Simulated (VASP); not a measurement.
# SnS2 (P-3m1) in VASP: G0W0 quasiparticle levels with LDA

Aim: the G0W0 quasiparticle levels of SnS2 with LDA.

All numbers are computed with VASP 6.6.1; they aren't measurements. Logs are shortened: lines on timing, memory, paths and dates and some standing lists are left out, and cuts for length are marked.

### Step 1. The cell of the first run

The structure is trigonal, space group P-3m1 (No. 164). Conventional cell: a = 3.661 Å, b = 3.661 Å, c = 5.962 Å, α = 90.00°, β = 90.00°, γ = 120.00°. Sn (site symmetry -3m) has 6 S at 2.57 Å within 3.4 Å. Within 3.4 Å of S (site symmetry 3m) lie 3 Sn at 2.57 Å.

### Step 2. G0W0 quasiparticle levels, LDA

File POSCAR:

```
SnS2
1.0
    3.6607548079      0.0000000000      0.0000000000
   -1.8303774039      3.1703066607      0.0000000000
    0.0000000000      0.0000000000      5.9617808818
Sn S
1 2
Direct
    0.0000000000      0.0000000000      0.0000000000
    0.3333333333      0.6666666667      0.2455905346
    0.6666666667      0.3333333333      0.7544094654
```

File INCAR.step1:

```
SYSTEM = SnS2
PREC     = Accurate       ! precision mode
ENCUT    = 500            ! plane-wave cutoff, eV
EDIFF    = 1E-8           ! SCF threshold, eV
ISMEAR   = 0              ! smearing method
SIGMA    = 0.01           ! smearing width, eV
LREAL    = .False.        ! projectors in reciprocal space
LASPH    = .True.         ! aspherical terms in the spheres
NELM     = 60             ! most SCF steps
ALGO     = Normal         ! electronic algorithm
LWAVE    = .True.         ! write WAVECAR
LCHARG   = .False.        ! write CHGCAR
```

File INCAR.step2:

```
SYSTEM = SnS2
PREC     = Accurate       ! precision mode
ENCUT    = 500            ! plane-wave cutoff, eV
EDIFF    = 1E-8           ! SCF threshold, eV
ISMEAR   = 0              ! smearing method
SIGMA    = 0.01           ! smearing width, eV
LREAL    = .False.        ! projectors in reciprocal space
LASPH    = .True.         ! aspherical terms in the spheres
NELM     = 1              ! most SCF steps
ALGO     = Exact          ! electronic algorithm
LWAVE    = .True.         ! write WAVECAR
LCHARG   = .False.        ! write CHGCAR
NBANDS   = 194            ! bands
LOPTICS  = .True.         ! frequency-dependent dielectric function
ISTART   = 1
```

File INCAR.step3:

```
SYSTEM = SnS2
PREC     = Accurate       ! precision mode
ENCUT    = 500            ! plane-wave cutoff, eV
EDIFF    = 1E-8           ! SCF threshold, eV
ISMEAR   = 0              ! smearing method
SIGMA    = 0.01           ! smearing width, eV
LREAL    = .False.        ! projectors in reciprocal space
LASPH    = .True.         ! aspherical terms in the spheres
ALGO     = EVGW0          ! electronic algorithm
LWAVE    = .False.        ! write WAVECAR
LCHARG   = .False.        ! write CHGCAR
NELMGW   = 1            
NBANDS   = 194            ! bands
ENCUTGW  = 200.0          ! cutoff of the response function
NOMEGA   = 48             ! frequency points
PRECFOCK = Fast         
ISTART   = 1            
NBANDSGW = 21
```

File KPOINTS:

```
regular mesh
0
Gamma
  6 6 2
  0 0 0
```

Potentials or basis: VASP PAW LDA potentials, release 64 (Sn_d_GW, S_GW).

Run with:

```console
cat potpaw_LDA.64/Sn_d_GW/POTCAR potpaw_LDA.64/S_GW/POTCAR > POTCAR
cp INCAR.step1 INCAR
mpirun -np 1 vasp_std > vasp.out
cp INCAR.step2 INCAR
mpirun -np 1 vasp_std > vasp.out
cp INCAR.step3 INCAR
mpirun -np 1 vasp_std > vasp.out
```

OUTCAR:

```text
SYSTEM = SnS2
   PREC = Accurate
   ENCUT = 500
   EDIFF = 1E-8
   ISMEAR = 0
   LREAL = .False.
   LASPH = .True.
   NELMGW = 1
   ENCUTGW = 200.0
   PRECFOCK = Fast
   ISTART = 1

 ion  position               nearest neighbor table
   1  0.000  0.000  0.000-   2 2.57   3 2.57   3 2.57   2 2.57   3 2.57   2 2.57
   2  0.333  0.667  0.246-   1 2.57   1 2.57   1 2.57
   3  0.667  0.333  0.754-   1 2.57   1 2.57   1 2.57

  LATTYP: Found a hexagonal cell.
 ALAT       =     3.6607548079
 C/A-ratio  =     1.6285660184

  Lattice vectors:

 A1 = (   3.6607548079,   0.0000000000,   0.0000000000)
 A2 = (  -1.8303774039,   3.1703066607,   0.0000000000)
 A3 = (   0.0000000000,   0.0000000000,   5.9617808818)

Analysis of symmetry for initial positions (statically):
=====================================================================
 Subroutine PRICEL returns:
 Original cell was already a primitive cell.

 Routine SETGRP: Setting up the symmetry group for a
 hexagonal supercell.

 Subroutine GETGRP returns: Found 12 space group operations
 (whereof 12 operations were pure point group operations)
 out of a pool of 24 trial point group operations.

The static configuration has the point symmetry D_3d.

Analysis of symmetry for dynamics (positions and initial velocities):
=====================================================================
 Subroutine PRICEL returns:
 Original cell was already a primitive cell.

 Routine SETGRP: Setting up the symmetry group for a
 hexagonal supercell.

 Subroutine GETGRP returns: Found 12 space group operations
 (whereof 12 operations were pure point group operations)
 out of a pool of 24 trial point group operations.

The dynamic configuration has the point symmetry D_3d.

 Subroutine INISYM returns: Found 12 space group operations
 (whereof 12 operations are pure point group operations),
 and found     1 'primitive' translations

----------------------------------------------------------------------------------------

                                     Primitive cell

  volume of cell :      69.1907

  direct lattice vectors                    reciprocal lattice vectors
     3.660754808  0.000000000  0.000000000     0.273167708  0.157713450  0.000000000
    -1.830377404  3.170306661  0.000000000     0.000000000  0.315426899  0.000000000
     0.000000000  0.000000000  5.961780882     0.000000000  0.000000000  0.167735115

[... 45 lines left out ...]
  0.500000 -0.000000  0.000000      3.000000
  0.166667  0.166667  0.000000      6.000000
  0.333333  0.166667  0.000000     12.000000
  0.333333  0.333333  0.000000      2.000000
  0.000000  0.000000  0.500000      1.000000
  0.166667 -0.000000  0.500000      6.000000
  0.333333 -0.000000  0.500000      6.000000
  0.500000 -0.000000  0.500000      3.000000
  0.166667  0.166667  0.500000      6.000000
  0.333333  0.166667  0.500000     12.000000
  0.333333  0.333333  0.500000      2.000000
   k-points           NKPTS =     14   k-points in BZ     NKDIM =     72   number of bands    NBANDS=    194
   number of dos      NEDOS =    301   number of ions     NIONS =      3
   total plane-waves  NPLWV =  37632
   dimension x,y,z NGX =    28 NGY =   28 NGZ =   48
   dimension x,y,z NGXF=    56 NGYF=   56 NGZF=   96
   ions per type =               1   2
   NGX,Y,Z   is equivalent  to a cutoff of  12.72, 12.72, 13.38 a.u.
   NGXF,Y,Z  is equivalent  to a cutoff of  25.43, 25.43, 26.77 a.u.
 SYSTEM =  SnS2
   PREC   = accura    normal or accurate (medium, high low for compatibility)
   ISTART =      1    job   : 0-new  1-cont  2-samecut
   ICHARG =      0    charge: 1-file 2-atom 10-const
   ISPIN  =      1    spin polarized calculation?
   LNONCOLLINEAR =      F non collinear calculations
   LSORBIT =      F    spin-orbit coupling
   LASPH  =      T    aspherical Exc in radial PAW
   ENCUT  =  500.0 eV  36.75 Ry    6.06 a.u.   6.67  6.67 10.87*2*pi/ulx,y,z
   NELM   =     60;   NELMIN=  2; NELMDL=  0     # of ELM steps
   EDIFF  = 0.1E-07   stopping-criterion for ELM
   LREAL  =      F    real-space projection
   EDIFFG = 0.1E-06   stopping-criterion for IOM
   NSW    =      0    number of steps for IOM
   IBRION =     -1    ionic relax: 0-MD 1-quasi-New 2-CG
   NFREE  =      0    steps in history (QN), initial steepest desc. (CG)
   ISIF   =      0    stress and relaxation
   ISYM   =      3    0-nonsym 1-usesym 2-fastsym
   POTIM  = 0.5000    time-step for ionic-motion
   TEBEG  =    0.0;   TEEND  =   0.0 temperature during run
   PSTRESS=    0.0 pullay stress
   NELECT =      26.0000    total number of electrons
   NUPDOWN=      -1.0000    fix difference up-down
   EMIN   =  10.00;   EMAX   =-10.00  energy-range for DOS
   EFERMI =   0.00;   METHOD = LEGACY
   ISMEAR =     0;   SIGMA  =   0.01  broadening in eV -4-tet -1-fermi 0-gaus
   EFERMI_NEDOS =   21; number of points for ismear=-14 and -15
   IALGO  =     38    algorithm
   IMIX   =      4    mixing-type and parameters
     AMIX     =   0.40;   BMIX     =  1.00
     AMIX_MAG =   1.60;   BMIX_MAG =  1.00
  volume/ion in A,a.u.               =      23.06       155.64
  Fermi-wavevector in a.u.,A,eV,Ry     =   1.181363  2.232452 18.988538  1.395618
  Thomas-Fermi vector in A             =   2.317638
   LORBIT       =      0    0 simple, 1 ext, 2 COOP (PROOUT), +10 PAW based schemes
   GGA     = CA    functional components
   LHFCALC =     T    Hartree Fock is set to
   PRECFOCK=fast      Normal, Fast or Accurate (Low or Medium for compatibility)
   ENCUT4O =  -1.0   cutoff for four orbital integrals eV
   NKREDX  =     1    reduce k-point grid by
   NKREDY  =     1    reduce k-point grid by
   NKREDZ  =     1    reduce k-point grid by
   AEXX    =    1.0000 exact exchange contribution
   HFSCREEN=    0.0000 screening length (either q_TF or 0.3 A-1)
   HFSCREENC=   0.0000 screening length for correlation (either q_TF or 0.3 A-1)
   ENCUTFOCK=  -1.0 apply spherical cutoff to Coloumb kernel
   IVDW    =     0    specifies the selected vdW correction
   LEPSILON=     F    determine dielectric tensor
   LRPA    =     F    only Hartree local field effects (RPA)
   LRPAFORCE           =     F    calculate RPA forces
   ENCUTGW             = 200.0    cutoff for response function in eV
   ENCUTGWSOFT         = 160.0    soft cutoff for Coulomb kernel in GW response function in eV
   ENCUTLF             =  -1.0    cutoff for local field effects
   NELMGW              =     1    number of iterations in solving QP/BSE equation
   NELMHF              =     1    number of iterations in the inner HF iteration
   NKREDLFX            =     1    NKREDLFY  =   1   NKREDLFZ  =   1
 non-spin polarized calculation
 Gauss-broadening in eV      SIGMA  =   0.01
  energy-cutoff  :      500.00
  volume of cell :       69.19
 maximum number of plane-waves:      1762
 NGX is ok and might be reduce to    28
  NGX = 16; NGY = 16; NGZ = 28
   NGX = 13   NGY = 13   NGZ = 21
 maximum number of plane-waves:       458

 QP shifts <psi_nk| G(iteration)W_0 |psi_nk>: iteration 1
 for sc-GW calculations column KS-energies equals QP-energies in previous step
 and V_xc(KS)=  KS-energies - (<T + V_ion + V_H > + <T+V_H+V_ion>^1  + <V_x>^1)

 k-point   1 :       0.0000    0.0000    0.0000
  band No.  KS-energies  QP-energies   sigma(KS)   V_xc(KS)     V^pw_x(r,r')   Z            occupation Imag(sigma)

      1     -17.5066     -20.0217     -20.9579     -17.4447     -27.1044       0.7159       2.0000       0.5686
      2     -17.5066     -20.0217     -20.9579     -17.4447     -27.1044       0.7159       2.0000       0.5686
      3     -17.4585     -19.9169     -20.8931     -17.4072     -26.9618       0.7052       2.0000       0.4941
      4     -17.4324     -19.9325     -20.9578     -17.4579     -27.0274       0.7143       2.0000       0.5021
      5     -17.4324     -19.9325     -20.9578     -17.4579     -27.0274       0.7143       2.0000       0.5021
      6     -10.3748     -10.5525     -13.0207     -12.7439     -20.6990       0.6423       2.0000       1.5228
[... 338 lines left out ...]
     20      12.7640      13.3136      -9.9958     -10.7140      -4.8225       0.7652       0.0000      -0.2572
     21      12.7640      13.3136      -9.9958     -10.7140      -4.8225       0.7652       0.0000      -0.2572
```

OUTCAR.step1:

```text
SYSTEM = SnS2
   PREC = Accurate
   ENCUT = 500
   EDIFF = 1E-8
   ISMEAR = 0
   LREAL = .False.
   LASPH = .True.
   NELM = 60
[... 490 lines left out ...]
      0.00000      0.00000      0.00000         0.000000      0.000000     -0.000000
     -0.00000      2.11354      1.46416        -0.000000     -0.000000     -0.035646
      1.83038      1.05677      4.49762         0.000000      0.000000      0.035646
 -----------------------------------------------------------------------------------
    total drift:                                0.000000     -0.000000     -0.000000

  FREE ENERGIE OF THE ION-ELECTRON SYSTEM (eV)
  ---------------------------------------------------
  free  energy   TOTEN  =       -15.0532480361 eV

  energy  without entropy=      -15.0532480361  energy(sigma->0) =      -15.05324804
```

OUTCAR.step2:

```text
SYSTEM = SnS2
   PREC = Accurate
   ENCUT = 500
   EDIFF = 1E-8
[... 940 lines left out ...]
  --------------------------------------------------------------------------------------------------------------
     0.00000    10.12969    10.12969     8.36229     0.00000     0.00000    -0.00000
     1.48231    11.76174    11.76174    10.52506     0.00000     0.00000    -0.00000
     2.96463    10.66803    10.66803     5.56632     0.00000    -0.00000    -0.00000
     4.44694     0.95565     0.95565     7.88881    -0.00000     0.00000    -0.00000
     5.92925    -3.05423    -3.05423    -2.10521    -0.00000     0.00000     0.00000
     7.41157    -2.93030    -2.93030    -3.41705    -0.00000    -0.00000     0.00000
[... 92 lines left out ...]
   145.26669     0.97059     0.97059     0.97088    -0.00000    -0.00000     0.00000
   146.74900     0.97126     0.97126     0.97155    -0.00000    -0.00000     0.00000
```

Wall time 54 min (1 thread of Intel Xeon 8259CL, shared host); peak memory 1.1 GiB.

What came out:

```yaml
Quasiparticle_gap: 2.33 eV
Least_direct_quasiparticle_gap: 2.73 eV
Band_gap_of_the_starting_levels_on_the_mesh: 1.36 eV
Least_direct_gap_of_the_starting_levels_on_the_mesh: 1.72 eV
```

Caveat: the k points lie up to 0.53 Å⁻¹ apart; bands, screening cutoff and mesh are small and nothing is extrapolated, so the quasiparticle values aren't converged; spin-orbit coupling is left out, which moves the levels of the heavy elements.
